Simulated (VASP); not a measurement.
# Co (P6_3/mmc) in VASP: further runs, part 2 of 3

VASP 6.6.1. The steps go on from the part before.

### 3 Single point, revPBE, collinear spin, ferromagnetic start

Input file INCAR:

```
SYSTEM = Co
ALGO = Fast
EDIFF = 1E-7
ENCUT = 520
GGA = RE
ISIF = 2
ISMEAR = -1
ISPIN = 2
LASPH = .True.
LCHARG = .False.
LMAXMIX = 4
LORBIT = 11
LREAL = .False.
LWAVE = .False.
MAGMOM = 2 2 2 2
NBANDS = 30
NELM = 150
PREC = Accurate
SIGMA = 0.05
```

Input file KPOINTS:

```
k-points
0
Gamma
  12 12 4
  0 0 0
```

Input file POSCAR:

```
Co
1.0
    2.4705617809      0.0000000000      0.0000000000
   -1.2352808905      2.1395692639      0.0000000000
    0.0000000000      0.0000000000      8.0882338000
Co
4
Direct
    0.6666666667      0.3333333333      0.7500000000
    0.0000000000      0.0000000000      0.5000000000
    0.3333333333      0.6666666667      0.2500000000
    0.0000000000      0.0000000000      0.0000000000
```

Potentials or basis: VASP PAW PBE potentials, release 64 (Co).

Started as:

```sh
$ cat potpaw_PBE.64/Co/POTCAR > POTCAR
$ mpirun -np 1 vasp_std > vasp.out
```

OUTCAR:

```text
SYSTEM = Co
   EDIFF = 1E-7
   ENCUT = 520
   GGA = RE
   ISIF = 2
   ISMEAR = -1
   ISPIN = 2
   LASPH = .True.
   LORBIT = 11
   LREAL = .False.
   NELM = 150
   PREC = Accurate

 ion  position               nearest neighbor table
   1  0.667  0.333  0.750-   2 2.47   4 2.47   2 2.47   4 2.47   2 2.47   4 2.47
   2  0.000  0.000  0.500-   1 2.47   3 2.47   1 2.47   3 2.47   1 2.47   3 2.47
   3  0.333  0.667  0.250-   2 2.47   4 2.47   2 2.47   4 2.47   2 2.47   4 2.47
   4  0.000  0.000  0.000-   1 2.47   3 2.47   1 2.47   3 2.47   1 2.47   3 2.47

  LATTYP: Found a hexagonal cell.
 ALAT       =     2.4705617809
 C/A-ratio  =     3.2738439745

  Lattice vectors:

 A1 = (   2.4705617809,   0.0000000000,   0.0000000000)
 A2 = (  -1.2352808905,   2.1395692639,   0.0000000000)
 A3 = (   0.0000000000,   0.0000000000,   8.0882338000)

Analysis of symmetry for initial positions (statically):
=====================================================================
 Subroutine PRICEL returns:
 Original cell was already a primitive cell.

 Routine SETGRP: Setting up the symmetry group for a
 hexagonal supercell.

 Subroutine GETGRP returns: Found 24 space group operations
 (whereof 12 operations were pure point group operations)
 out of a pool of 24 trial point group operations.

The static configuration has the point symmetry D_3d.
 The point group associated with its full space group is D_6h.

Analysis of symmetry for dynamics (positions and initial velocities):
=====================================================================
 Subroutine PRICEL returns:
 Original cell was already a primitive cell.

 Routine SETGRP: Setting up the symmetry group for a
 hexagonal supercell.

 Subroutine GETGRP returns: Found 24 space group operations
 (whereof 12 operations were pure point group operations)
 out of a pool of 24 trial point group operations.

The dynamic configuration has the point symmetry D_3d.
 The point group associated with its full space group is D_6h.

Analysis of structural, dynamic, and magnetic symmetry:
=====================================================================
 Subroutine PRICEL returns:
 Original cell was already a primitive cell.

 Routine SETGRP: Setting up the symmetry group for a
 hexagonal supercell.

 Subroutine GETGRP returns: Found 24 space group operations
 (whereof 12 operations were pure point group operations)
 out of a pool of 24 trial point group operations.

The overall configuration has the point symmetry D_3d.
 The point group associated with its full space group is D_6h.

 Subroutine INISYM returns: Found 24 space group operations
 (whereof 12 operations are pure point group operations),
 and found     1 'primitive' translations

----------------------------------------------------------------------------------------

                                     Primitive cell

  volume of cell :      42.7539

  direct lattice vectors                    reciprocal lattice vectors
     2.470561781  0.000000000  0.000000000     0.404766239  0.233691897  0.000000000
    -1.235280890  2.139569264  0.000000000     0.000000000  0.467383794  0.000000000
     0.000000000  0.000000000  8.088233800     0.000000000  0.000000000  0.123636386

  length of vectors
     2.470561781  2.470561781  8.088233800     0.467383794  0.467383794  0.123636386
[... 79 lines left out ...]
   ISPIN  =      2    spin polarized calculation?
   LNONCOLLINEAR =      F non collinear calculations
   LSORBIT =      F    spin-orbit coupling
   LASPH  =      T    aspherical Exc in radial PAW
   ENCUT  =  520.0 eV  38.22 Ry    6.18 a.u.   4.59  4.59 15.04*2*pi/ulx,y,z
   NELM   =    150;   NELMIN=  2; NELMDL= -5     # of ELM steps
   EDIFF  = 0.1E-06   stopping-criterion for ELM
   LREAL  =      F    real-space projection
   EDIFFG = 0.1E-05   stopping-criterion for IOM
   NSW    =      0    number of steps for IOM
   IBRION =     -1    ionic relax: 0-MD 1-quasi-New 2-CG
   NFREE  =      0    steps in history (QN), initial steepest desc. (CG)
   ISIF   =      2    stress and relaxation
   ISYM   =      2    0-nonsym 1-usesym 2-fastsym
   POTIM  = 0.5000    time-step for ionic-motion
   TEBEG  =    0.0;   TEEND  =   0.0 temperature during run
   PSTRESS=    0.0 pullay stress
   NELECT =      36.0000    total number of electrons
   NUPDOWN=      -1.0000    fix difference up-down
   EMIN   =  10.00;   EMAX   =-10.00  energy-range for DOS
   EFERMI =   0.00;   METHOD = LEGACY
   ISMEAR =    -1;   SIGMA  =   0.05  broadening in eV -4-tet -1-fermi 0-gaus
   EFERMI_NEDOS =   21; number of points for ismear=-14 and -15
   IALGO  =     68    algorithm
   IMIX   =      4    mixing-type and parameters
     AMIX     =   0.40;   BMIX     =  1.00
     AMIX_MAG =   1.60;   BMIX_MAG =  1.00
  volume/ion in A,a.u.               =      10.69        72.13
  Fermi-wavevector in a.u.,A,eV,Ry     =   1.545908  2.921343 32.515647  2.389833
  Thomas-Fermi vector in A             =   2.651220
   LORBIT       =     11    0 simple, 1 ext, 2 COOP (PROOUT), +10 PAW based schemes
   GGA     = RE    functional components
   LHFCALC =     F    Hartree Fock is set to
   AEXX    =    0.0000 exact exchange contribution
   IVDW    =     0    specifies the selected vdW correction
   LEPSILON=     F    determine dielectric tensor
   LRPA    =     F    only Hartree local field effects (RPA)
 spin polarized calculation
 RMM-DIIS sequential band-by-band and
  energy-cutoff  :      520.00
  volume of cell :       42.75
 maximum number of plane-waves:      1170
   NGX =  9   NGY =  9   NGZ = 31

 number of electron      35.9999991 magnetization       6.6056537

 Free energy of the ion-electron system (eV)
  ---------------------------------------------------
  ext. energy  EPLUGINS =         0.00000000
  ---------------------------------------------------
  free energy    TOTEN  =       -26.45014982 eV

  energy without entropy =      -26.41673225  energy(sigma->0) =      -26.43344104

 E-fermi :  10.6373     XC(G=0): -13.4137

 val. band max:       10.6359779145   @ k =   0.1667   0.0833   0.0000
 cond. band min:      10.6382010014   @ k =   0.3333   0.0000   0.0000
 fundamental gap:      0.0022230869
 Fermi energy:        10.6373209557

 spin component 1

 k-point     1 :       0.0000    0.0000    0.0000
  band No.  band energies     occupation
      1       1.5829      1.00000
      2       3.7943      1.00000
      3       3.8227      1.00000
      4       5.3550      1.00000
      5       7.5395      1.00000
      6       7.5738      1.00000
[... 781 lines left out ...]
     29      25.4148      0.00000
     30      26.2617      0.00000

 [... further k-points ...]

 spin component 2

 k-point     1 :       0.0000    0.0000    0.0000
  band No.  band energies     occupation
      1       1.5649      1.00000
      2       3.8645      1.00000
      3       3.8672      1.00000
      4       6.2913      1.00000
      5       8.9028      1.00000
      6       8.9696      1.00000
[... 781 lines left out ...]
     29      25.7681      0.00000
     30      26.6441      0.00000

 [... further k-points ...]
[... 5 lines left out ...]
  --------------------------------------------------------------------------------------
  -------------------------------------------------------------------------------------
  Total        2.5317613      2.5317613      1.5082709     -0.0000000     -0.0000000      0.0000000
  in kB       94.8762619     94.8762619     56.5215640     -0.0000000     -0.0000000      0.0000000
  external PRESSURE =      82.0913626 kB  Pullay stress =       0.0000000 kB

 VOLUME and BASIS-vectors are now :
 -----------------------------------------------------------------------------
  energy-cutoff  :      520.00
  volume of cell :       42.75
      direct lattice vectors                 reciprocal lattice vectors
     2.470561781  0.000000000  0.000000000     0.404766239  0.233691897  0.000000000
    -1.235280890  2.139569264  0.000000000     0.000000000  0.467383794  0.000000000
     0.000000000  0.000000000  8.088233800     0.000000000  0.000000000  0.123636386

 POSITION                                       TOTAL-FORCE (eV/Angst)
 -----------------------------------------------------------------------------------
      1.23528      0.71319      6.06618         0.000000     -0.000000      0.000000
      0.00000      0.00000      4.04412        -0.000000     -0.000000      0.000000
     -0.00000      1.42638      2.02206        -0.000000      0.000000     -0.000000
      0.00000      0.00000      0.00000        -0.000000     -0.000000      0.000000
 -----------------------------------------------------------------------------------
    total drift:                                0.000000     -0.000000      0.000000

  FREE ENERGIE OF THE ION-ELECTRON SYSTEM (eV)
  ---------------------------------------------------
  free  energy   TOTEN  =       -26.4501498189 eV

  energy  without entropy=      -26.4167322519  energy(sigma->0) =      -26.43344104

 total charge

# of ion       s       p       d       tot
------------------------------------------
    1        0.498   0.540   7.261   8.300
    2        0.499   0.536   7.270   8.305
    3        0.498   0.540   7.261   8.300
    4        0.499   0.536   7.270   8.305
--------------------------------------------------
tot          1.995   2.153  29.061  33.210

 magnetization (x)

# of ion       s       p       d       tot
------------------------------------------
    1       -0.014  -0.054   1.746   1.678
    2       -0.014  -0.051   1.723   1.658
    3       -0.014  -0.054   1.746   1.678
    4       -0.014  -0.051   1.723   1.658
--------------------------------------------------
tot         -0.054  -0.211   6.938   6.673
```

stdout:

```text
POSCAR found type information on POSCAR Co
 POSCAR found :  1 types and       4 ions
 scaLAPACK will be used
 -----------------------------------------------------------------------------
|                                                                             |
|                                                                             |
|     You enforced a specific xc type in the INCAR file but a different       |
|     I HOPE YOU KNOW WHAT YOU ARE DOING!                                     |
|                                                                             |
 -----------------------------------------------------------------------------

 LDA part: xc-table for (Slater+PW92), standard interpolation
 POSCAR, INCAR and KPOINTS ok, starting setup
 FFT: planning ... GRIDC
 FFT: planning ... GRID_SOFT
 FFT: planning ... GRID
 WAVECAR not read
 entering main loop
 num prob  num prob RMM:  19    -0.264501498189E+02   -0.88152E-07   -0.15006E-07  4602   0.238E-03
```

It took 81 s on 1 thread of Intel Xeon 6975P-C (Granite Rapids), shared host; peak memory 0.22 GiB.

Results:

```yaml
Free_energy: -26.4501 eV
Pressure: 8.2 GPa
Net_moment: 6.61 μB per cell
Site_moments: Co +1.68, +1.66 (each value once) μB
Valence_electrons_inside_the_program's_atomic_spheres: Co 8.30
```

Stress tensor (GPa, compression positive):
```
9.49 0.00 0.00
0.00 9.49 0.00
0.00 0.00 5.65
```

Caveat: the cell stands under pressure; the PAW data sets were made with another functional, which shifts forces and pressure a little.

[end of part 2 of 3]
